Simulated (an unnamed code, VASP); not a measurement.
## Ga3P2: VASP beside the unnamed code

Contents of INCAR:

```
ALGO = Normal
EDIFF = 1E-7
EDIFFG = -0.01
ENCUT = 600
GGA = PE
IBRION = 2
ISIF = 3
ISMEAR = 0
LASPH = T
LCHARG = F
LREAL = F
LWAVE = F
NELM = 80
NSW = 100
PREC = Accurate
SIGMA = 0.1
```

Contents of KPOINTS:

```
k-points
0
Gamma
  12 12 6
```

The input POSCAR:

```
Ga3P2
1.0
    4.1700203244      0.0000000000      0.0000000000
   -2.0850101622      3.6113435353      0.0000000000
    0.0000000000      0.0000000000      6.6362869955
Ga P
3 2
Direct
    0.0000000000      0.0000000000      0.0000000000
    0.3333333333      0.6666666667      0.6465894053
    0.6666666667      0.3333333333      0.3534105947
    0.3333333333      0.6666666667      0.2547229121
    0.6666666667      0.3333333333      0.7452770879
```

Input for the unnamed code:

```yaml
crystal:
  lattice:
    - [4.1700203244, 0.0, 0.0]
    - [-2.0850101622, 3.6113435353, 0.0]
    - [0.0, 0.0, 6.6362869955]
  atoms:
    - { symbol: Ga, position: [0.0, 0.0, 0.0] }
    - { symbol: Ga, position: [0.3333333333, 0.6666666667, 0.6465894053] }
    - { symbol: Ga, position: [0.6666666667, 0.3333333333, 0.3534105947] }
    - { symbol: P, position: [0.3333333333, 0.6666666667, 0.2547229121] }
    - { symbol: P, position: [0.6666666667, 0.3333333333, 0.7452770879] }
basis:
  ecutwfc: 420
kpoints:
  mp_grid: { grid: [12, 12, 6] }
hamiltonian:
  xc: pbe
scf:
  occupations: { method: gaussian, width: 0.1 }
output:
  forces: true
  stress: true
  eigenvalues: true
relax:
  adjacent_minimum: "off"
  f_tol: 0.01
  max_steps: 80
  cell: { stress_tol: 0.05 }
```

Alike in both runs: task relaxation of cell and atoms; functional PBE; k mesh 12 × 12 × 6; occupations gaussian, width 0.1 eV; no spin polarisation.

|  | VASP | unnamed code |
| --- | --- | --- |
| version | VASP 6.6.1 | unnamed code |
| potentials or method | VASP PAW PBE potentials, release 64 (Ga_d, P) | scalar-relativistic, plane waves, PAW |
| plane-wave cutoff (eV) | 600 | 420 |
| valence electrons in the cell | 49 | 49 |

VASP gave:

```
gap on the k mesh at the Fermi level, each at its own relaxed structure (eV)  : none
relaxed volume (Å³/atom)                                                      : 19.93
relaxed length of the cell vector where the two differ most in proportion (Å) : 6.503
```

What did the unnamed code give for the same quantities?

gap on the k mesh at the Fermi level, each at its own relaxed structure (eV): none; relaxed volume (Å³/atom): 19.91; relaxed length of the cell vector where the two differ most in proportion (Å): 6.494.

A gap of «none» marks a metal or a gap that the smearing closes.

How long it took:

- unnamed code: 88 s of wall time on 1 thread of an Intel Xeon 6975P-C (Granite Rapids), started by `dft run input.yaml --threads 1 --pin off --max-ram 2560MiB --backend cpu --events-out ev --progress --plain --runs-dir out`.

Each time is that of a single run on a shared host, so it is rough. The unnamed code's time covers its whole relaxation, of 7 steps. The unnamed code was a development build.
